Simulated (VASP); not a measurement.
Set up this calculation in VASP 6.6.1, as the native input.

```
Task                   : single point
Functional             : PBE
Potentials or basis    : VASP PAW PBE potentials, release 64 (Li_sv, C)
Cutoff                 : 520 eV
k mesh                 : 18 × 18 × 4
Occupations            : gaussian, width 0.1 eV
Spin                   : no spin polarisation
Dipole correction      : no
Further INCAR settings : ALGO = Normal; EDIFF = 1e-07; NBANDS = 18
```

The structure of Li5C lies in POSCAR:

```
Li5C
1.0
    2.9035623995      0.0000000000      0.0000000000
   -1.4517811998      2.5145587994      0.0000000000
    0.0000000000      0.0000000000     12.8499073824
Li C
5 1
Direct
    0.6666666667      0.3333333333      0.1026270310
    0.0000000000      0.0000000000      0.3078384273
    0.6666666667      0.3333333333      0.5000000000
    0.0000000000      0.0000000000      0.6921615727
    0.6666666667      0.3333333333      0.8973729690
    0.0000000000      0.0000000000      0.0000000000
```

The cell was generated, and may not be a known phase.

One way to write it, as run:

INCAR

```
  PREC = Accurate
  ENCUT = 520
  EDIFF = 1E-7
  ISMEAR = 0
  SIGMA = 0.1
  LREAL = False
  LASPH = True
  NELM = 100
  ALGO = Normal
  ISIF = 2
  LWAVE = False
  LCHARG = True
  GGA = PE
  LELF = True
  LVHAR = True
  NBANDS = 18
```

KPOINTS

```
Automatic mesh
0
Gamma
  18 18 4
```

Potentials or basis: VASP PAW PBE potentials, release 64 (Li_sv, C).

Run with:

```bash
$ cat potpaw_PBE.64/Li_sv/POTCAR potpaw_PBE.64/C/POTCAR > POTCAR
$ mpirun -np 1 vasp_std > vasp.out
```

Results of the run:

```json
{
  "Largest force": "0.006 eV/Å",
  "Band gap on the k mesh": "zero (an odd number of electrons rules out a gap without spin polarisation)"
}
```

Run time: 3.3 min on 1 thread of Intel(R) Xeon(R) Platinum 8488C (Sapphire Rapids), with other jobs on the host, peak memory 0.3 GiB.
